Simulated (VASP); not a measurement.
A run of VASP 6.6.1:

The input INCAR:

```
SYSTEM = NdMo
  ALGO = Normal
  EDIFF = 1E-6
  ENCUT = 500
  GGA = PE
  GGA_COMPAT = .False.
  ISIF = 2
  ISMEAR = 0
  LASPH = .True.
  LCHARG = .False.
  LMAXMIX = 6
  LREAL = .False.
  LWAVE = .False.
  NBANDS = 20
  NELM = 200
  PREC = Accurate
  SIGMA = 0.2
```

The input KPOINTS:

```
k-points
0
Gamma
  6 6 5
  0 0 0
```

The input POSCAR:

```
NdMo
1.0
    3.1405351995      0.0000000024      0.0000000000
   -1.5702676018      2.7197832631      0.0000000000
    0.0000000000      0.0000000000      5.2978510552
Nd Mo
1 1
Direct
    0.3333333333      0.6666666667      0.2267366217
    0.0000000000      0.0000000000      0.7267061383
```

Potentials or basis: VASP PAW PBE potentials, release 64 (Nd_3, Mo_sv), 4f in core.

Run with:

```bash
$ cat potpaw_PBE.64/Nd_3/POTCAR potpaw_PBE.64/Mo_sv/POTCAR > POTCAR
$ mpirun -np 1 vasp_std > vasp.out
```

Hardware: 1 thread of Intel(R) Xeon(R) Platinum 8488C (Sapphire Rapids), on a shared host.

Question: How long does it take, and how much memory?

Answer: It took 13 s on 1 thread of Intel(R) Xeon(R) Platinum 8488C (Sapphire Rapids) (shared host), peak memory 0.17 GiB. Counts: scf iterations 14, k points 27.
